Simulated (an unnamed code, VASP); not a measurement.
**One calculation of CaF2, two programs**

```xyz
3
Lattice="3.7471 0.0000 0.0000 0.0000 3.7471 0.0000 0.0000 0.0000 2.8837" Properties=species:S:1:pos:R:3 pbc="T T T"
Ca    0.0000    0.0000    1.4419
F     0.0000    1.8735    0.0000
F     1.8735    0.0000    0.0000
```

Change from the starting cell: strain -0.0450 x Voigt [0, 0, 1, 0, 0, 0], atoms carried along.

Alike in both runs: task single point; functional PBE; k mesh 6 × 6 × 8; occupations gaussian, width 0.05 eV; no spin polarisation.

|  | VASP | unnamed code |
| --- | --- | --- |
| version | VASP 6.6.1 | unnamed code |
| potentials or method | VASP PAW PBE potentials, release 64 (Ca_sv, F), cutoff 600 eV | scalar-relativistic, plane waves, PAW |
| valence electrons in the cell | 24 | 24 |

The unnamed code gave:

| Property | Result |
| --- | --- |
| gap on the k mesh at the Fermi level (eV) | 5.19 |
| least direct gap on the mesh (eV) | 5.83 |
| pressure (GPa) | 4.1 |
| traceless stress, the component that is largest in VASP (GPa) | 6.32 |

Task: Which values does VASP return?

Result: gap on the k mesh at the Fermi level (eV): 5.18; least direct gap on the mesh (eV): 5.82; pressure (GPa): 4.3; traceless stress, the component that is largest in VASP (GPa): 6.45.

Run times:

|  | VASP | unnamed code |
| --- | --- | --- |
| wall time | not given | 3.9 s |
| run on | 1 core | 1 thread |
| processor | AMD EPYC 7R13 | AMD EPYC 7571 |
| launch command | `mpirun -np 1 vasp_std > vasp.out` | `dft run input.yaml --threads 1 --pin off --max-ram 2560MiB --backend cpu --events-out ev --progress --plain --runs-dir out` |

Each time is that of a single run on a host shared with other jobs, which can slow it. A run may also have computed things that aren't shown. The unnamed code was a development build. These times show the scale of the cost.
